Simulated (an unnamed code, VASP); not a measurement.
**GaP in VASP and in the unnamed code**

```
CELL_PARAMETERS angstrom
0.00000 2.86151 2.79338
2.86151 0.00000 2.79338
2.86151 2.86151 0.00000
ATOMIC_POSITIONS crystal
Ga 0.00000 0.00000 0.00000
P 0.75000 0.75000 0.75000
```

Change from the starting cell: strain +0.050 along x and y, +0.025 along z, atoms carried along.

Alike in both runs: task single point; functional r2SCAN; k mesh 8 × 8 × 8; occupations gaussian, width 0.05 eV; no spin polarisation.

|  | VASP | unnamed code |
| --- | --- | --- |
| version | VASP 6.6.1 | unnamed code |
| potentials or method | VASP PAW PBE potentials, release 64 (Ga_d, P) | scalar-relativistic, plane waves, PAW |
| plane-wave cutoff (eV) | 520 | 500 |
| valence electrons in the cell | 18 | 18 |

VASP gave:

| Quantity | Value |
| --- | --- |
| gap on the k mesh at the Fermi level (eV) | 1.21 |
| least direct gap on the mesh (eV) | 1.21 |
| pressure (GPa) | -8.2 |
| traceless stress, the component that is largest in VASP (GPa) | 1.20 |

Q: Estimate the unnamed code's values.

A: gap on the k mesh at the Fermi level (eV): 1.23; least direct gap on the mesh (eV): 1.23; pressure (GPa): -8.2; traceless stress, the component that is largest in VASP (GPa): 1.20.

VASP's potentials were made for PBE, not for r2SCAN. The functional is the same, so the differences come from potentials, cutoffs and numerics.

Cost of the runs:

- unnamed code: 4.3 s of wall time on 2 threads of an Arm Neoverse V1, started by `dft run input.yaml --threads 2 --pin off --max-ram 5120MiB --backend cpu --events-out ev --progress --plain --runs-dir out`.

Each time is that of a single run on a shared host, so it is rough. A time includes anything else that the run computed. The unnamed code was a development build. These times show the scale of the cost.
